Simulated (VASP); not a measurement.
# FeCo: relaxation of cell and atoms with r2SCAN

Crystal: FeCo.

```
Fe Co
1.0
     2.85700    0.00000    0.00000
     0.00000    2.85700    0.00000
     0.00000    0.00000    2.85700
Fe Co
1 1
Direct
  0.50000 0.50000 0.50000
  0.00000 0.00000 0.00000
```

```
Program                : VASP 6.6.1
Task                   : relaxation of cell and atoms
Functional             : r2SCAN
Potentials or basis    : VASP PAW PBE potentials, release 64 (Fe, Co)
Cutoff                 : 660 eV
k mesh                 : 14 × 14 × 14
Occupations            : gaussian, width 0.1 eV
Spin                   : collinear spin, ferromagnetic start
Starting moments       : [3.43, 2.16] μB
Dipole correction      : no
Further INCAR settings : ALGO = Normal; EDIFF = 1e-07; IBRION = 2; EDIFFG = -0.005; NSW = 100; ISIF = 3
```

```yaml
Relaxed_volume: 11.41 Å³/atom
Relaxed_cell: a = 2.836 Å, b = 2.836 Å, c = 2.836 Å, α = 90.00°, β = 90.00°, γ = 90.00°
Space_group_after_relaxing_to_0.1_Å: Pm-3m (No. 221)
Energy_gained_by_relaxing: 3.4 meV/atom
Ionic_steps: 3
Pressure_after_relaxing: 0.0 GPa
Net_moment: 4.80 μB per cell
Site_moments: Fe +3.03; Co +1.88 μB
Valence_electrons_inside_the_program's_atomic_spheres: Fe 7.16; Co 8.29
```

The path:
```tsv
step	energy change (eV)	largest force (eV/Å)	pressure (GPa)	volume (Å³)
1	0.0000	0.0000	-4.17	23.32
2	0.0004	0.0000	4.73	22.31
3	-0.0068	0.0000	0.01	22.81
```

Final structure:
```xyz
2
Lattice="2.8362 0.0000 0.0000 0.0000 2.8362 0.0000 0.0000 0.0000 2.8362" Properties=species:S:1:pos:R:3 pbc="T T T"
Fe    1.4181    1.4181    1.4181
Co    0.0000    0.0000    0.0000
```

Levels at points of the mesh, in eV from the Fermi level:
Spin up:
```csv
k point,band 7,band 8,band 9,band 10,band 11,band 12,band 13,band 14,band 15
"(0.00, 0.00, 0.00)",-3.00,-3.00,-1.74,-1.74,-1.74,9.27,9.27,9.27,14.70
"(0.50, 0.00, 0.00)",-3.23,-3.23,-3.18,-2.61,-1.55,-1.46,16.27,16.27,16.49
"(0.50, 0.50, 0.00)",-2.82,-2.80,-1.50,-1.50,-0.35,-0.35,5.83,6.08,18.28
"(0.50, 0.50, 0.50)",-2.87,-2.87,-2.77,-2.77,7.57,7.57,7.57,7.57,7.57
```
Spin down:
| k point | band 2 | band 3 | band 4 | band 5 | band 6 | band 7 | band 8 | band 9 | band 10 | band 11 |
| --- | --- | --- | --- | --- | --- | --- | --- | --- | --- | --- |
| (0.00, 0.00, 0.00) | -3.55 | -3.55 | -1.30 | -1.30 | -1.30 | 1.41 | 1.41 | 1.68 | 1.68 | 1.68 |
| (0.50, 0.00, 0.00) | -5.41 | -1.39 | -1.39 | -1.28 | -0.99 | -0.56 | -0.21 | -0.21 | 0.89 | 1.87 |
| (0.50, 0.50, 0.00) | -4.51 | -2.53 | -2.53 | -0.78 | -0.78 | 1.08 | 1.11 | 1.36 | 1.88 | 1.88 |
| (0.50, 0.50, 0.50) | -3.10 | -3.10 | -2.52 | -2.52 | -2.52 | 1.40 | 1.40 | 2.03 | 2.03 | 8.40 |

Run time: 17 min on 1 thread of AMD EPYC 7R13 Processor (Zen 3), with other jobs on the host, peak memory 0.21 GiB.

Caveat: the PAW data sets were made with another functional, which shifts forces and pressure a little.
